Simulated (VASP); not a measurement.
# BP (F-43m) in VASP: a series of runs

The runs below take BP through vibrations by perturbation theory, with LDA.

Everything below comes from runs of VASP 6.6.1. Logs are shortened: lines on timing, memory, paths and dates and some standing lists are left out, and cuts for length are marked.

**1. The cell of the first run**

It takes space group F-43m (No. 216, cubic). The conventional cell has a = 4.210 Å, b = 4.210 Å, c = 4.210 Å, α = 90.00°, β = 90.00°, γ = 90.00°. B (site symmetry -43m) has 4 P at 1.82 Å within 2.4 Å. Within 2.4 Å of P (site symmetry -43m) lie 4 B at 1.82 Å.

**2. Vibrations by perturbation theory, LDA**

The input, INCAR:

```
SYSTEM = BP
PREC = Accurate
ENCUT = 500
EDIFF = 1E-8
ISMEAR = 0
SIGMA = 0.01
LREAL = .FALSE.
LASPH = .TRUE.
NELM = 120
ALGO = Normal
ISIF = 2
LWAVE = .FALSE.
LCHARG = .FALSE.
NBANDS = 11
IBRION = 8
NSW = 1
LEPSILON = .TRUE.
GGA_COMPAT = .FALSE.
```

The input, KPOINTS:

```
regular mesh
0
G
  10 10 10
  0 0 0
```

The input, POSCAR:

```
BP
1.0
    0.0000000000      2.1049605360      2.1049605360
    2.1049605360      0.0000000000      2.1049605360
    2.1049605360      2.1049605360      0.0000000000
B P
1 1
Direct
    0.0000000000      0.0000000000      0.0000000000
    0.2500000000      0.2500000000      0.2500000000
```

Potentials or basis: VASP PAW LDA potentials, release 64 (B, P).

Started as:

```sh
$ cat potpaw_LDA.64/B/POTCAR potpaw_LDA.64/P/POTCAR > POTCAR
$ mpirun -np 1 vasp_std > vasp.out
```

OUTCAR:

```text
SYSTEM = BP
   PREC = Accurate
   ENCUT = 500
   EDIFF = 1E-8
   ISMEAR = 0
   LREAL = .FALSE.
   LASPH = .TRUE.
   NELM = 120
   ISIF = 2
   IBRION = 8
   NSW = 1
   LEPSILON = .TRUE.

 ion  position               nearest neighbor table
   1  0.000  0.000  0.000-   2 1.82   2 1.82   2 1.82   2 1.82
   2  0.250  0.250  0.250-   1 1.82   1 1.82   1 1.82   1 1.82

  LATTYP: Found a face centered cubic cell.
 ALAT       =     4.2099210720

  Lattice vectors:

 A1 = (   0.0000000000,   2.1049605360,   2.1049605360)
 A2 = (   2.1049605360,   0.0000000000,   2.1049605360)
 A3 = (   2.1049605360,   2.1049605360,   0.0000000000)

Analysis of symmetry for initial positions (statically):
=====================================================================
 Subroutine PRICEL returns:
 Original cell was already a primitive cell.

 Routine SETGRP: Setting up the symmetry group for a
 face centered cubic supercell.

 Subroutine GETGRP returns: Found 24 space group operations
 (whereof 24 operations were pure point group operations)
 out of a pool of 48 trial point group operations.

The static configuration has the point symmetry T_d .

Analysis of symmetry for dynamics (positions and initial velocities):
=====================================================================
 Subroutine PRICEL returns:
 Original cell was already a primitive cell.

 Routine SETGRP: Setting up the symmetry group for a
 face centered cubic supercell.

 Subroutine GETGRP returns: Found 24 space group operations
 (whereof 24 operations were pure point group operations)
 out of a pool of 48 trial point group operations.

The dynamic configuration has the point symmetry T_d .

 Subroutine INISYM returns: Found 24 space group operations
 (whereof 24 operations are pure point group operations),
 and found     1 'primitive' translations

----------------------------------------------------------------------------------------

[... 569 lines left out ...]
 MACROSCOPIC STATIC DIELECTRIC TENSOR (including local field effects in DFT)
 ------------------------------------------------------
           9.309851     0.000000    -0.000000
           0.000000     9.309851     0.000000
          -0.000000    -0.000000     9.309851
 ------------------------------------------------------

 PIEZOELECTRIC TENSOR (including local field effects)  for field in x, y, z        (e  Angst)
          XX          YY          ZZ          XY          YZ          ZX
  --------------------------------------------------------------------------------
  x     0.00000    -0.00000    -0.00000     0.00000     0.60630     0.00000
  y     0.00000     0.00000     0.00000     0.00000     0.00000     0.60630
  z    -0.00000    -0.00000     0.00000     0.60630     0.00000     0.00000

 PIEZOELECTRIC TENSOR (including local field effects)  for field in x, y, z        (C/m^2)
          XX          YY          ZZ          XY          YZ          ZX
  --------------------------------------------------------------------------------
  x     0.00000    -0.00000    -0.00000     0.00000     0.52076     0.00000
  y     0.00000     0.00000     0.00000     0.00000     0.00000     0.52076
  z    -0.00000    -0.00000     0.00000     0.52076     0.00000     0.00000

 BORN EFFECTIVE CHARGES (including local field effects) (in |e|, cummulative output)
 ---------------------------------------------------------------------------------
 ion    1
    1    -1.26520     0.00000    -0.00000
    2    -0.00000    -1.26520     0.00000
    3    -0.00000     0.00000    -1.26520
 ion    2
    1     1.26520    -0.00000     0.00000
    2     0.00000     1.26520    -0.00000
    3     0.00000     0.00000     1.26520

 INTERNAL STRAIN TENSOR FOR ION    2 for displacements in x,y,z  (eV/Angst):
          X           Y           Z          XY          YZ          ZX
  --------------------------------------------------------------------------------
  x     0.00000    -0.00000    -0.00000     0.00000   -17.82134     0.00000
  y    -0.00000     0.00000    -0.00000     0.00000     0.00000   -17.82134
  z    -0.00000    -0.00000     0.00000   -17.82134     0.00000     0.00000

 SECOND DERIVATIVES (NOT SYMMETRIZED)
 ------------------------------------
               1X          1Y          1Z          2X          2Y          2Z
  1X   -28.935976    0.000000    0.000000   28.935976    0.000000    0.000000
  1Y     0.000000  -28.935976    0.000000    0.000000   28.935976    0.000000
  1Z     0.000000    0.000000  -28.935976    0.000000    0.000000   28.935976
  2X    28.941738    0.000000    0.000000  -28.941738    0.000000    0.000000
  2Y     0.000000   28.941738    0.000000    0.000000  -28.941738    0.000000
  2Z     0.000000    0.000000   28.941738    0.000000    0.000000  -28.941738

 Eigenvectors and eigenvalues of the dynamical matrix
 ----------------------------------------------------

   1 f  =   29.707055 THz   186.654933 2PiTHz  990.920702 cm-1   122.858453 meV
             X         Y         Z           dx          dy          dz
      0.000000  0.000000  0.000000     0.000000    0.860949    0.000000
      1.052480  1.052480  1.052480     0.000000   -0.508692    0.000000
[... 21 lines left out ...]
   6 f/i=    0.001295 THz     0.008139 2PiTHz    0.043208 cm-1     0.005357 meV
             X         Y         Z           dx          dy          dz
      0.000000  0.000000  0.000000     0.000000    0.000000   -0.508692
      1.052480  1.052480  1.052480     0.000000    0.000000   -0.860949

--------------------------------------------------------------------------------------------------------

 MACROSCOPIC STATIC DIELECTRIC TENSOR IONIC CONTRIBUTION
 ------------------------------------------------------
           0.536592     0.000000     0.000000
           0.000000     0.536592    -0.000000
          -0.000000    -0.000000     0.536592
 ------------------------------------------------------

 ELASTIC MODULI CONTR FROM IONIC RELAXATION (kBar)
 Direction    XX          YY          ZZ          XY          YZ          ZX
 --------------------------------------------------------------------------------
 XX          -0.0000     -0.0000     -0.0000     -0.0000      0.0000     -0.0000
 YY          -0.0000     -0.0000     -0.0000     -0.0000     -0.0000      0.0000
 ZZ          -0.0000     -0.0000     -0.0000      0.0000     -0.0000     -0.0000
 XY          -0.0000     -0.0000      0.0000   -972.3049     -0.0000      0.0000
 YZ          -0.0000     -0.0000     -0.0000      0.0000   -972.3049     -0.0000
 ZX          -0.0000      0.0000     -0.0000      0.0000     -0.0000   -972.3049
 --------------------------------------------------------------------------------

 PIEZOELECTRIC TENSOR IONIC CONTR  for field in x, y, z        (C/m^2)
          XX          YY          ZZ          XY          YZ          ZX
  --------------------------------------------------------------------------------
  x    -0.00000    -0.00000    -0.00000     0.00000    -0.67967    -0.00000
  y    -0.00000     0.00000    -0.00000     0.00000    -0.00000    -0.67967
  z    -0.00000    -0.00000     0.00000    -0.67967    -0.00000     0.00000
```

It took 2.6 min on 1 thread of Intel Xeon (Emerald Rapids), shared host; peak memory 0.2 GiB.

What came out:

```yaml
Electronic_dielectric_tensor_diagonal: 9.31
Born_charges_mean_of_the_diagonal: B -1.27; P +1.27 e
Highest_phonon_frequency_at_Γ_LO-TO_splitting_left_out: 991 cm⁻¹
```

Phonon frequencies in cm⁻¹ (negative: imaginary):
```tsv
q point	frequencies
(0.000, 0.000, 0.000)	0 0 0 991 991 991
```

Electronic dielectric tensor:
```
9.31 0.00 0.00
0.00 9.31 0.00
0.00 0.00 9.31
```

Born effective charge tensors (e):
atom 1, B
```
-1.27  0.00  0.00
 0.00 -1.27  0.00
 0.00  0.00 -1.27
```
atom 2, P
```
1.27 0.00 0.00
0.00 1.27 0.00
0.00 0.00 1.27
```

Caveat: the cell stands under pressure or tension, which shifts response properties.

**3. Vibrations by perturbation theory, LDA**

This run uses another cell than the first one, of 10.73 Å³/atom.

The input, INCAR:

```
SYSTEM = BP
  ALGO = Normal
  EDIFF = 1E-8
  ENCUT = 500
  GGA = CA
  GGA_COMPAT = .FALSE.
  IBRION = 8
  ISIF = 2
  ISMEAR = 0
  LASPH = .TRUE.
  LCHARG = .TRUE.
  LEPSILON = .TRUE.
  LREAL = .FALSE.
  LWAVE = .FALSE.
  NELM = 120
  NSW = 1
  PREC = Accurate
  SIGMA = 0.01
```

The input, KPOINTS:

```
k-points
0
G
  10 10 10
  0 0 0
```

The input, POSCAR:

```
BP
1.0
    0.0000000000      2.2053451635      2.2053451635
    2.2053451635      0.0000000000      2.2053451635
    2.2053451635      2.2053451635      0.0000000000
B P
1 1
Direct
    0.0000000000      0.0000000000      0.0000000000
    0.2500000000      0.2500000000      0.2500000000
```

Potentials or basis: VASP PAW LDA potentials, release 64 (B, P).

Started as:

```sh
$ cat potpaw_LDA.64/B/POTCAR potpaw_LDA.64/P/POTCAR > POTCAR
$ mpirun -np 1 vasp_std > vasp.out
```

OUTCAR:

```text
SYSTEM = BP
   EDIFF = 1E-8
   ENCUT = 500
   GGA = CA
   IBRION = 8
   ISIF = 2
   ISMEAR = 0
   LASPH = .TRUE.
   LEPSILON = .TRUE.
   LREAL = .FALSE.
   NELM = 120
   NSW = 1
   PREC = Accurate

 ion  position               nearest neighbor table
   1  0.000  0.000  0.000-   2 1.91   2 1.91   2 1.91   2 1.91
   2  0.250  0.250  0.250-   1 1.91   1 1.91   1 1.91   1 1.91

  LATTYP: Found a face centered cubic cell.
 ALAT       =     4.4106903270

  Lattice vectors:

 A1 = (   0.0000000000,   2.2053451635,   2.2053451635)
 A2 = (   2.2053451635,   0.0000000000,   2.2053451635)
 A3 = (   2.2053451635,   2.2053451635,   0.0000000000)

Analysis of symmetry for initial positions (statically):
=====================================================================
 Subroutine PRICEL returns:
 Original cell was already a primitive cell.

 Routine SETGRP: Setting up the symmetry group for a
 face centered cubic supercell.

 Subroutine GETGRP returns: Found 24 space group operations
 (whereof 24 operations were pure point group operations)
 out of a pool of 48 trial point group operations.

The static configuration has the point symmetry T_d .

Analysis of symmetry for dynamics (positions and initial velocities):
=====================================================================
 Subroutine PRICEL returns:
 Original cell was already a primitive cell.

 Routine SETGRP: Setting up the symmetry group for a
 face centered cubic supercell.

 Subroutine GETGRP returns: Found 24 space group operations
 (whereof 24 operations were pure point group operations)
 out of a pool of 48 trial point group operations.

The dynamic configuration has the point symmetry T_d .

 Subroutine INISYM returns: Found 24 space group operations
 (whereof 24 operations are pure point group operations),
 and found     1 'primitive' translations

----------------------------------------------------------------------------------------

                                     Primitive cell

  volume of cell :      21.4516

  direct lattice vectors                    reciprocal lattice vectors
     0.000000000  2.205345164  2.205345164    -0.226721879  0.226721879  0.226721879
     2.205345164  0.000000000  2.205345164     0.226721879 -0.226721879  0.226721879
     2.205345164  2.205345164  0.000000000     0.226721879  0.226721879 -0.226721879

  length of vectors
     3.118829040  3.118829040  3.118829040     0.392693814  0.392693814  0.392693814

  position of ions in fractional coordinates (direct lattice)
     0.000000000  0.000000000  0.000000000
     0.250000000  0.250000000  0.250000000

[... 452 lines left out ...]
 -----------------------------------------------------------------------------
    -0.00046  0.26323  0.00000
     0.26323 -0.00046  0.00000
     0.00000  0.00000  0.00015

--------------------------------------- Ionic step        4  -------------------------------------------

------------------------ aborting loop because EDIFF is reached ----------------------------------------

[... ionic steps 5 to 6 ...]

--------------------------------------- Ionic step        7  -------------------------------------------

 Free energy of the ion-electron system (eV)
  ---------------------------------------------------
  ---------------------------------------------------
  free energy    TOTEN  =        -0.04104643 eV

  energy without entropy =       -0.04104643

------------------------ aborting loop because EDIFF is reached ----------------------------------------

 INTERNAL STRAIN TENSOR  FOR ION    2  DIRECTION 1   (eV/Angst):
 -----------------------------------------------------------------------------
     0.00598  0.00000  0.00000
     0.00000 -0.00014-10.06399
     0.00000-10.06399 -0.00014

 MACROSCOPIC STATIC DIELECTRIC TENSOR (including local field effects in DFT)
 ------------------------------------------------------
           9.270092     0.000000    -0.000000
          -0.000000     9.270092    -0.000000
           0.000000     0.000000     9.270092
 ------------------------------------------------------

 PIEZOELECTRIC TENSOR (including local field effects)  for field in x, y, z        (e  Angst)
          XX          YY          ZZ          XY          YZ          ZX
  --------------------------------------------------------------------------------
  x     0.00000     0.00000     0.00000     0.00000     0.34843     0.00000
  y     0.00000    -0.00000     0.00000     0.00000     0.00000     0.34843
  z     0.00000     0.00000     0.00000     0.34843     0.00000     0.00000

 PIEZOELECTRIC TENSOR (including local field effects)  for field in x, y, z        (C/m^2)
          XX          YY          ZZ          XY          YZ          ZX
  --------------------------------------------------------------------------------
  x     0.00000     0.00000     0.00000     0.00000     0.26023     0.00000
  y     0.00000    -0.00000     0.00000     0.00000     0.00000     0.26023
  z     0.00000     0.00000     0.00000     0.26023     0.00000     0.00000

 BORN EFFECTIVE CHARGES (including local field effects) (in |e|, cummulative output)
 ---------------------------------------------------------------------------------
 ion    1
    1    -0.79900     0.00000     0.00000
    2     0.00000    -0.79900    -0.00000
    3     0.00000     0.00000    -0.79900
 ion    2
    1     0.79900     0.00000     0.00000
    2     0.00000     0.79900     0.00000
    3    -0.00000    -0.00000     0.79900

 INTERNAL STRAIN TENSOR FOR ION    2 for displacements in x,y,z  (eV/Angst):
          X           Y           Z          XY          YZ          ZX
  --------------------------------------------------------------------------------
  x     0.00000     0.00000     0.00000     0.00000   -10.06399     0.00000
  y     0.00000     0.00000     0.00000     0.00000     0.00000   -10.06399
  z     0.00000     0.00000     0.00000   -10.06399     0.00000     0.00000

 SECOND DERIVATIVES (NOT SYMMETRIZED)
 ------------------------------------
               1X          1Y          1Z          2X          2Y          2Z
  1X   -22.011550    0.000000    0.000000   22.011550    0.000000    0.000000
  1Y     0.000000  -22.011550    0.000000    0.000000   22.011550    0.000000
  1Z     0.000000    0.000000  -22.011550    0.000000    0.000000   22.011550
  2X    22.014922    0.000000    0.000000  -22.014922    0.000000    0.000000
  2Y     0.000000   22.014922    0.000000    0.000000  -22.014922    0.000000
  2Z     0.000000    0.000000   22.014922    0.000000    0.000000  -22.014922

 Eigenvectors and eigenvalues of the dynamical matrix
 ----------------------------------------------------

   1 f  =   25.909753 THz   162.795777 2PiTHz  864.256319 cm-1   107.154079 meV
             X         Y         Z           dx          dy          dz
      0.000000  0.000000  0.000000     0.860954   -0.000000    0.000000
      1.102673  1.102673  1.102673    -0.508683    0.000000    0.000000
[... 21 lines left out ...]
   6 f/i=    0.000869 THz     0.005461 2PiTHz    0.028993 cm-1     0.003595 meV
             X         Y         Z           dx          dy          dz
      0.000000  0.000000  0.000000    -0.405971    0.306507    0.000000
      1.102673  1.102673  1.102673    -0.687112    0.518767    0.000000

--------------------------------------------------------------------------------------------------------

 MACROSCOPIC STATIC DIELECTRIC TENSOR IONIC CONTRIBUTION
 ------------------------------------------------------
           0.244632     0.000000    -0.000000
           0.000000     0.244632    -0.000000
          -0.000000    -0.000000     0.244632
 ------------------------------------------------------

 ELASTIC MODULI CONTR FROM IONIC RELAXATION (kBar)
 Direction    XX          YY          ZZ          XY          YZ          ZX
 --------------------------------------------------------------------------------
 XX          -0.0000     -0.0000     -0.0000      0.0000      0.0000      0.0000
 YY          -0.0000     -0.0000     -0.0000      0.0000      0.0000      0.0000
 ZZ          -0.0000     -0.0000     -0.0000      0.0000      0.0000      0.0000
 XY           0.0000      0.0000      0.0000   -359.6561      0.0000      0.0000
 YZ           0.0000      0.0000      0.0000      0.0000   -359.6561     -0.0000
 ZX           0.0000      0.0000      0.0000      0.0000     -0.0000   -359.6561
 --------------------------------------------------------------------------------

 PIEZOELECTRIC TENSOR IONIC CONTR  for field in x, y, z        (C/m^2)
          XX          YY          ZZ          XY          YZ          ZX
  --------------------------------------------------------------------------------
  x     0.00000     0.00000     0.00000     0.00000    -0.27911    -0.00000
  y     0.00000     0.00000     0.00000     0.00000    -0.00000    -0.27911
  z     0.00000     0.00000     0.00000    -0.27911     0.00000     0.00000
```

Run time: 77 s. Hardware: 1 thread of Intel Xeon 8481C, shared host; peak memory 0.19 GiB.

Results:

* Electronic dielectric tensor (diagonal): 9.27
* Born charges (mean of the diagonal): B -0.80; P +0.80 e
* Highest phonon frequency at Γ, LO-TO splitting left out: 864 cm⁻¹

Phonon frequencies in cm⁻¹ (negative: imaginary):
| q point | frequencies |
| --- | --- |
| (0.000, 0.000, 0.000) | 0 0 0 864 864 864 |

Electronic dielectric tensor:
```
9.27 0.00 0.00
0.00 9.27 0.00
0.00 0.00 9.27
```

Born effective charge tensors (e):
atom 1, B
```
-0.80  0.00  0.00
 0.00 -0.80  0.00
 0.00  0.00 -0.80
```
atom 2, P
```
0.80 0.00 0.00
0.00 0.80 0.00
0.00 0.00 0.80
```

Caveat: the cell stands under pressure or tension, which shifts response properties.
